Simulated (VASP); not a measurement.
# Rb (Fmmm) in VASP: single point with LDA

Aim: the single point of Rb with LDA.

Everything below comes from runs of VASP 6.6.1. Logs are shortened: lines on timing, memory, paths and dates and some standing lists are left out, and cuts for length are marked.

## 1. The cell of the first run

The structure is orthorhombic, space group Fmmm (No. 69). The conventional cell has a = 5.388 Å, b = 8.020 Å, c = 8.287 Å, α = 90.00°, β = 90.00°, γ = 90.00°.

## 2. Single point, LDA

Contents of INCAR:

```
PREC     = Accurate       # precision mode
ENCUT    = 520            # plane-wave cutoff, eV
EDIFF    = 1E-6           # SCF threshold, eV
ISMEAR   = 0              # smearing method
SIGMA    = 0.15           # smearing width, eV
LREAL    = F              # projectors in reciprocal space
LASPH    = T              # aspherical terms in the spheres
NELM     = 60             # most SCF steps
ALGO     = Fast           # electronic algorithm
ISIF     = 2              # what is computed and relaxed
LWAVE    = F              # write WAVECAR
LCHARG   = F              # write CHGCAR
GGA      = CA             # functional
NBANDS   = 10             # bands
```

Contents of KPOINTS:

```
Automatic mesh
0
Gamma
  12 12 12
```

Contents of POSCAR:

```
Rb
1.0
   -2.9297756525      2.9297756525      2.6940465770
    2.9297756525     -2.9297756525      2.6940465770
    2.8354840223      2.8354840223     -2.6940465770
Rb
1
Direct
    0.0000000000      0.0000000000      0.0000000000
```

Potentials or basis: VASP PAW LDA potentials, release 64 (Rb_sv).

Run with:

```console
$ cat potpaw_LDA.64/Rb_sv/POTCAR > POTCAR
$ mpirun -np 1 vasp_std > vasp.out
```

OUTCAR:

```text
PREC = Accurate
   ENCUT = 520
   EDIFF = 1E-6
   ISMEAR = 0
   LREAL = F
   LASPH = T
   NELM = 60
   ISIF = 2
   GGA = CA

 ion  position               nearest neighbor table
   1  0.000  0.000  0.000-

  LATTYP: Found a face centered orthorhombic cell.
 ALAT       =     5.3880931540
 B/A-ratio  =     1.4884597744
 C/A-ratio  =     1.5379572491

  Lattice vectors:

 A1 = (  -0.0942916302,   5.7652596748,   0.0000000000)
 A2 = (  -2.9297756525,   2.9297756525,   2.6940465770)
 A3 = (   2.8354840223,   2.8354840223,   2.6940465770)

Analysis of symmetry for initial positions (statically):
=====================================================================
 Subroutine PRICEL returns:
 Original cell was already a primitive cell.

 Routine SETGRP: Setting up the symmetry group for a
 face centered orthorhombic supercell.

 Subroutine GETGRP returns: Found  8 space group operations
 (whereof  8 operations were pure point group operations)
 out of a pool of  8 trial point group operations.

The static configuration has the point symmetry D_2h.

Analysis of symmetry for dynamics (positions and initial velocities):
=====================================================================
 Subroutine PRICEL returns:
 Original cell was already a primitive cell.

 Routine SETGRP: Setting up the symmetry group for a
 face centered orthorhombic supercell.

 Subroutine GETGRP returns: Found  8 space group operations
 (whereof  8 operations were pure point group operations)
 out of a pool of  8 trial point group operations.

The dynamic configuration has the point symmetry D_2h.

 Subroutine INISYM returns: Found  8 space group operations
 (whereof  8 operations are pure point group operations),
 and found     1 'primitive' translations

----------------------------------------------------------------------------------------

                                     Primitive cell

  volume of cell :      89.5214

  direct lattice vectors                    reciprocal lattice vectors
    -2.929775653  2.929775653  2.694046577     0.002837603  0.173499134  0.185594416
     2.929775653 -2.929775653  2.694046577     0.173499134  0.002837603  0.185594416
     2.835484022  2.835484022 -2.694046577     0.176336737  0.176336737  0.000000000

  length of vectors
     4.942171355  4.942171355  4.830923953     0.254077328  0.254077328  0.249377805

  position of ions in fractional coordinates (direct lattice)
     0.000000000  0.000000000  0.000000000

  ion indices of the primitive-cell ions
   primitive index   ion index
                 1           1

----------------------------------------------------------------------------------------

 KPOINTS: Automatic mesh

Automatic generation of k-mesh.
 Grid dimensions read from file:
 generate k-points for:   12   12   12

 Generating k-lattice:

  Cartesian coordinates                     Fractional coordinates (reciprocal lattice)
     0.000236467  0.014458261  0.015466201     0.083333333 -0.000000000  0.000000000
     0.014458261  0.000236467  0.015466201    -0.000000000  0.083333333  0.000000000
     0.014694728  0.014694728  0.000000000     0.000000000  0.000000000  0.083333333

  Length of vectors
     0.021173111  0.021173111  0.020781484

  Shift w.r.t. Gamma in fractional coordinates (k-lattice)
     0.000000000  0.000000000  0.000000000

 Subroutine IBZKPT returns following result:
 ===========================================

 Found    280 irreducible k-points:

 Following reciprocal coordinates:
            Coordinates               Weight
  0.000000  0.000000  0.000000      1.000000
  0.083333 -0.000000  0.000000      8.000000
  0.166667  0.000000  0.000000      8.000000
  0.250000  0.000000  0.000000      8.000000
  0.333333  0.000000  0.000000      8.000000
  0.416667  0.000000  0.000000      8.000000
[... 16 lines left out ...]
  0.500000  0.166667  0.000000      8.000000
 -0.416667  0.166667 -0.000000      8.000000
 [... further k-points ...]
   k-points           NKPTS =    280   k-points in BZ     NKDIM =    280   number of bands    NBANDS=     10
   number of dos      NEDOS =    301   number of ions     NIONS =      1
   total plane-waves  NPLWV =  57600
   dimension x,y,z NGX =    40 NGY =   40 NGZ =   36
   dimension x,y,z NGXF=    80 NGYF=   80 NGZF=   72
   ions per type =               1
   NGX,Y,Z   is equivalent  to a cutoff of  13.46, 13.46, 12.39 a.u.
   NGXF,Y,Z  is equivalent  to a cutoff of  26.91, 26.91, 24.78 a.u.
 SYSTEM =  unknown system
   PREC   = accura    normal or accurate (medium, high low for compatibility)
   ISTART =      0    job   : 0-new  1-cont  2-samecut
   ICHARG =      2    charge: 1-file 2-atom 10-const
   ISPIN  =      1    spin polarized calculation?
   LNONCOLLINEAR =      F non collinear calculations
   LSORBIT =      F    spin-orbit coupling
   LASPH  =      T    aspherical Exc in radial PAW
   ENCUT  =  520.0 eV  38.22 Ry    6.18 a.u.   9.19  9.19  8.98*2*pi/ulx,y,z
   NELM   =     60;   NELMIN=  2; NELMDL= -5     # of ELM steps
   EDIFF  = 0.1E-05   stopping-criterion for ELM
   LREAL  =      F    real-space projection
   EDIFFG = 0.1E-04   stopping-criterion for IOM
   NSW    =      0    number of steps for IOM
   IBRION =     -1    ionic relax: 0-MD 1-quasi-New 2-CG
   NFREE  =      0    steps in history (QN), initial steepest desc. (CG)
   ISIF   =      2    stress and relaxation
   ISYM   =      2    0-nonsym 1-usesym 2-fastsym
   POTIM  = 0.5000    time-step for ionic-motion
   TEBEG  =    0.0;   TEEND  =   0.0 temperature during run
   PSTRESS=    0.0 pullay stress
   NELECT =       9.0000    total number of electrons
   NUPDOWN=      -1.0000    fix difference up-down
   EMIN   =  10.00;   EMAX   =-10.00  energy-range for DOS
   EFERMI =   0.00;   METHOD = LEGACY
   ISMEAR =     0;   SIGMA  =   0.15  broadening in eV -4-tet -1-fermi 0-gaus
   EFERMI_NEDOS =   21; number of points for ismear=-14 and -15
   IALGO  =     68    algorithm
   IMIX   =      4    mixing-type and parameters
     AMIX     =   0.40;   BMIX     =  1.00
     AMIX_MAG =   1.60;   BMIX_MAG =  1.00
  volume/ion in A,a.u.               =      89.52       604.12
  Fermi-wavevector in a.u.,A,eV,Ry     =   0.761226  1.438508  7.884094  0.579465
  Thomas-Fermi vector in A             =   1.860418
   LORBIT       =      0    0 simple, 1 ext, 2 COOP (PROOUT), +10 PAW based schemes
   GGA     = CA    functional components
   LHFCALC =     F    Hartree Fock is set to
   AEXX    =    0.0000 exact exchange contribution
   IVDW    =     0    specifies the selected vdW correction
   LEPSILON=     F    determine dielectric tensor
   LRPA    =     F    only Hartree local field effects (RPA)
 non-spin polarized calculation
 RMM-DIIS sequential band-by-band and
 Gauss-broadening in eV      SIGMA  =   0.15
  energy-cutoff  :      520.00
  volume of cell :       89.52
 maximum number of plane-waves:      2436
 NGX is ok and might be reduce to    40

 number of electron       9.0000000 magnetization

 Free energy of the ion-electron system (eV)
  ---------------------------------------------------
  ext. energy  EPLUGINS =         0.00000000
  ---------------------------------------------------
  free energy    TOTEN  =        -1.04763132 eV

  energy without entropy =       -1.03680893  energy(sigma->0) =       -1.04222012

 E-fermi :  -0.1778     XC(G=0):  -5.7190

 val. band max:       -0.1787292582   @ k =   0.5000   0.1667   0.0000
 cond. band min:      -0.1663518839   @ k =   0.3333   0.0833   0.0833
 fundamental gap:      0.0123773743
 Fermi energy:        -0.1778329699

 k-point     1 :       0.0000    0.0000    0.0000
  band No.  band energies     occupation
      1     -28.9614      2.00000
      2     -13.0631      2.00000
      3     -13.0593      2.00000
      4     -13.0573      2.00000
      5      -2.1773      2.00000
      6       3.1810      0.00000
      7       3.4754      0.00000
      8       3.6307      0.00000
      9       4.1776      0.00000
     10       4.6459      0.00000

 k-point     2 :       0.0833   -0.0000    0.0000
  band No.  band energies     occupation
      1     -28.9611      2.00000
      2     -13.0675      2.00000
      3     -13.0633      2.00000
      4     -13.0588      2.00000
      5      -2.0911      2.00000
      6       3.1502      0.00000
      7       3.3910      0.00000
      8       3.5707      0.00000
      9       4.1357      0.00000
     10       4.4948      0.00000

 k-point     3 :       0.1667    0.0000    0.0000
  band No.  band energies     occupation
      1     -28.9602      2.00000
      2     -13.0866      2.00000
      3     -13.0699      2.00000
      4     -13.0600      2.00000
      5      -1.8382      2.00000
      6       2.9509      0.00000
      7       2.9618      0.00000
      8       3.6887      0.00000
      9       4.1606      0.00000
     10       4.3592      0.00000

 k-point     4 :       0.2500    0.0000    0.0000
  band No.  band energies     occupation
      1     -28.9590      2.00000
      2     -13.1131      2.00000
      3     -13.0787      2.00000
      4     -13.0610      2.00000
      5      -1.4360      2.00000
      6       2.3479      0.00000
      7       2.6827      0.00000
      8       4.0199      0.00000
      9       4.2989      0.00000
     10       4.3350      0.00000
[... 222 lines left out ...]
 k-point    22 :       0.4167    0.1667    0.0000
  band No.  band energies     occupation
      1     -28.9564      2.00000
      2     -13.1564      2.00000
      3     -13.1046      2.00000
      4     -13.0685      2.00000
      5       0.3210      0.00000
      6       0.8020      0.00000
      7       1.8970      0.00000
      8       3.7374      0.00000
      9       4.7712      0.00000
     10       5.0202      0.00000

 k-point    23 :       0.5000    0.1667    0.0000
  band No.  band energies     occupation
      1     -28.9568      2.00000
      2     -13.1482      2.00000
      3     -13.1028      2.00000
      4     -13.0674      2.00000
      5      -0.1787      1.00674
      6       1.2726      0.00000
      7       1.9413      0.00000
      8       3.8697      0.00000
      9       4.5981      0.00000
     10       4.9682      0.00000

 k-point    24 :      -0.4167    0.1667   -0.0000
  band No.  band energies     occupation
      1     -28.9577      2.00000
      2     -13.1345      2.00000
      3     -13.0936      2.00000
      4     -13.0657      2.00000
      5      -0.7612      2.00000
      6       1.7462      0.00000
      7       2.1542      0.00000
      8       4.1405      0.00000
      9       4.2933      0.00000
     10       4.8544      0.00000

 [... further k-points ...]
[... 5 lines left out ...]
  --------------------------------------------------------------------------------------
  -------------------------------------------------------------------------------------
  Total       -0.2179923     -0.2179923     -0.2093240      0.0315665      0.0000000      0.0000000
  in kB       -3.9014407     -3.9014407     -3.7463037      0.5649512      0.0000000      0.0000000
  external PRESSURE =      -3.8497283 kB  Pullay stress =       0.0000000 kB

 VOLUME and BASIS-vectors are now :
 -----------------------------------------------------------------------------
  energy-cutoff  :      520.00
  volume of cell :       89.52
      direct lattice vectors                 reciprocal lattice vectors
    -2.929775653  2.929775653  2.694046577     0.002837603  0.173499134  0.185594416
     2.929775653 -2.929775653  2.694046577     0.173499134  0.002837603  0.185594416
     2.835484022  2.835484022 -2.694046577     0.176336737  0.176336737  0.000000000

 POSITION                                       TOTAL-FORCE (eV/Angst)
 -----------------------------------------------------------------------------------
      0.00000      0.00000      0.00000         0.000000      0.000000      0.000000
 -----------------------------------------------------------------------------------
    total drift:                                0.000000      0.000000     -0.000000

  FREE ENERGIE OF THE ION-ELECTRON SYSTEM (eV)
  ---------------------------------------------------
  free  energy   TOTEN  =        -1.0476313156 eV

  energy  without entropy=       -1.0368089329  energy(sigma->0) =       -1.04222012
```

It used 200 s of CPU time on 1 thread of Intel(R) Xeon(R) Processor (Emerald Rapids), with other jobs on the host.

Results:

| Property | Result |
| --- | --- |
| Free energy | -1.0476 eV |
| Pressure | -0.4 GPa |
| Band gap on the k mesh | zero (an odd number of electrons rules out a gap without spin polarisation) |

Stress tensor (GPa, compression positive):
```
-0.39  0.06  0.00
 0.06 -0.39  0.00
 0.00  0.00 -0.37
```

Levels at points of the mesh, in eV from the Fermi level:
```csv
k point,band 1,band 2,band 3,band 4,band 5,band 6,band 7,band 8,band 9
"(0.00, 0.00, 0.00)",-28.78,-12.89,-12.88,-12.88,-2.00,3.36,3.65,3.81,4.36
"(0.50, 0.00, 0.00)",-28.78,-12.99,-12.92,-12.88,0.26,0.91,2.42,4.23,5.15
"(0.50, 0.50, 0.00)",-28.78,-12.98,-12.91,-12.88,0.05,0.69,2.79,4.12,5.11
"(0.00, 0.00, 0.50)",-28.78,-12.99,-12.92,-12.88,0.18,0.83,2.80,3.94,4.87
"(0.50, 0.50, 0.50)",-28.78,-12.97,-12.95,-12.95,1.20,1.34,3.08,3.08,3.75
```
